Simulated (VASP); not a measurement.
# Ti9Si: single point with PBE+D3(BJ)

The system is Ti9Si, a slab with vacuum.

```xyz
10
Lattice="4.4945 0.0000 0.0000 -2.2473 4.7863 0.0000 0.0000 0.0000 22.4133" Properties=species:S:1:pos:R:3 pbc="T T T"
Ti    2.2473    0.2447    4.0000
Ti    2.2473    3.1654    4.3775
Ti    0.0000    1.2998    4.7550
Ti    0.0000    3.4100    6.2651
Ti    2.2474    1.5748    6.6334
Ti    2.2479    4.5067    7.0176
Ti   -0.0013    1.8393    8.5337
Ti    2.2468    0.0224    8.8356
Ti    2.2469    2.9260    9.3133
Si    4.4942    5.3191   12.1133
```

- Program: VASP 6.6.1
- Task: single point
- Functional: PBE
- Dispersion: D3(BJ)
- Potentials or basis: VASP PAW PBE potentials, release 64 (Ti_sv, Si)
- Cutoff: 520 eV
- k mesh: 7 × 6 × 1
- Occupations: gaussian, width 0.1 eV
- Spin: no spin polarisation
- Dipole correction: yes
- Further INCAR settings: ALGO = Normal; EDIFF = 1e-06; NBANDS = 67

- Largest force: 2.143 eV/Å
- Band gap on the k mesh: zero (bands 56 and 57 overlap by 0.16 eV)
- Dispersion energy per atom: -0.416 eV

Forces on the atoms (eV/Å):
```
Ti  -0.001 -0.033 -0.069
Ti  -0.001 -0.256  0.382
Ti   0.000  0.099 -0.127
Ti   0.006  0.241 -0.168
Ti  -0.004  0.077 -0.071
Ti   0.000 -0.152 -0.024
Ti   0.004 -0.184  0.643
Ti  -0.003 -0.042  1.143
Ti  -0.003  0.144  0.431
Si   0.002  0.106 -2.140
```

Levels at points of the mesh, in eV from the Fermi level:
```csv
k point,band 52,band 53,band 54,band 55,band 56,band 57,band 58,band 59,band 60,band 61
"(0.00, 0.00, 0.00)",-0.61,-0.57,-0.07,-0.01,0.12,0.29,0.34,0.39,0.50,0.56
"(0.00, 0.50, 0.00)",-0.72,-0.66,-0.41,-0.34,-0.22,0.04,0.09,0.63,0.64,0.82
```

Wall time 20 min on 1 thread of Intel(R) Xeon(R) 6975P-C (Granite Rapids), with other jobs on the host, peak memory 0.81 GiB.
